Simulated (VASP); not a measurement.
Wanted: the native input for a VASP 6.6.1 run.

```
Task                   : single point
Functional             : PBE
Potentials or basis    : VASP PAW PBE potentials, release 64 (Au)
Cutoff                 : 400 eV
k mesh                 : 10 × 10 × 8
Occupations            : gaussian, width 0.1 eV
Spin                   : no spin polarisation
Dipole correction      : no
Further INCAR settings : ALGO = Normal; EDIFF = 1e-06; NBANDS = 30
```

The structure of Au lies in POSCAR:

```
Au
1.0
    1.9447861300     -6.3829457800      0.0000000000
    1.9447861300      6.3829457800      0.0000000000
    0.0000000000      0.0000000000      4.2041131500
Au
4
Direct
    0.2530338000      0.7469662000      0.2500000000
    0.9257011000      0.0742989000      0.2500000000
    0.7469662000      0.2530338000      0.7500000000
    0.0742989000      0.9257011000      0.7500000000
```

The input as run:

INCAR

```
SYSTEM = Au
PREC = Accurate
ENCUT = 400
EDIFF = 1E-6
ISMEAR = 0
SIGMA = 0.1
LREAL = .False.
LASPH = .True.
NELM = 120
ALGO = Normal
ISIF = 2
LWAVE = .False.
LCHARG = .False.
GGA = PE
NBANDS = 30
GGA_COMPAT = .False.
```

KPOINTS

```
Automatic mesh
0
Gamma
  10 10 8
  0 0 0
```

Potentials or basis: VASP PAW PBE potentials, release 64 (Au).

Command:

```console
$ cat potpaw_PBE.64/Au/POTCAR > POTCAR
$ mpirun -np 1 vasp_std > vasp.out
```

Results of the run:

```yaml
Pressure: -8.7 GPa
Largest_force: 0.276 eV/Å
Band_gap_on_the_k_mesh: zero (bands 22 and 23 overlap by 1.04 eV)
```

Caveat: spin-orbit coupling is left out, which moves the levels of the heavy elements.

It took 11 min on 1 thread of Intel Xeon 8259CL, on a shared host, peak memory 0.4 GiB.
